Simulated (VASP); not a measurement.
Set up this calculation in VASP 6.6.1, as the native input.

```yaml
Task: single point
Functional: PBE
Potentials_or_basis: VASP PAW PBE potentials, release 64 (Ba_sv, Os)
Cutoff: 600 eV
k_mesh: 8 × 8 × 8
Occupations: gaussian, width 0.05 eV
Spin: no spin polarisation
Dipole_correction: no
Further_INCAR_settings: ALGO = Normal; EDIFF = 1e-06; NBANDS = 16
```

The structure of BaOs lies in POSCAR:

```
BaOs
1.0
    3.6583269455      0.0000000000      0.0000000000
    0.0000000000      3.6583269455      0.0000000000
    0.0000000000      0.0000000000      3.6583269455
Ba Os
1 1
Direct
    0.0000000000      0.0000000000      0.0000000000
    0.5000000000      0.5000000000      0.5000000000
```

These files were run (other wordings do the same):

INCAR

```
SYSTEM = BaOs
PREC = Accurate ; ENCUT = 600
EDIFF = 1E-6 ; ISMEAR = 0
SIGMA = 0.05 ; LREAL = .FALSE.
LASPH = .TRUE. ; NELM = 120
ALGO = Normal ; ISIF = 2
LWAVE = .FALSE. ; LCHARG = .TRUE.
GGA = PE ; LELF = .TRUE.
LVHAR = .TRUE. ; NBANDS = 16
GGA_COMPAT = .FALSE.
```

KPOINTS

```
regular mesh
0
G
  8 8 8
  0 0 0
```

Potentials or basis: VASP PAW PBE potentials, release 64 (Ba_sv, Os).

Run with:

```sh
$ cat potpaw_PBE.64/Ba_sv/POTCAR potpaw_PBE.64/Os/POTCAR > POTCAR
$ mpirun -np 1 vasp_std > vasp.out
```

It gave:

```json
{
  "Pressure": "5.6 GPa",
  "Band gap on the k mesh": "zero (bands 9 and 10 overlap by 1.26 eV)"
}
```

Caveat: the cell stands under pressure; spin-orbit coupling is left out, which moves the levels of the heavy elements.

It took 35 s on 1 thread of Intel Xeon 8481C (shared host), peak memory 0.19 GiB.
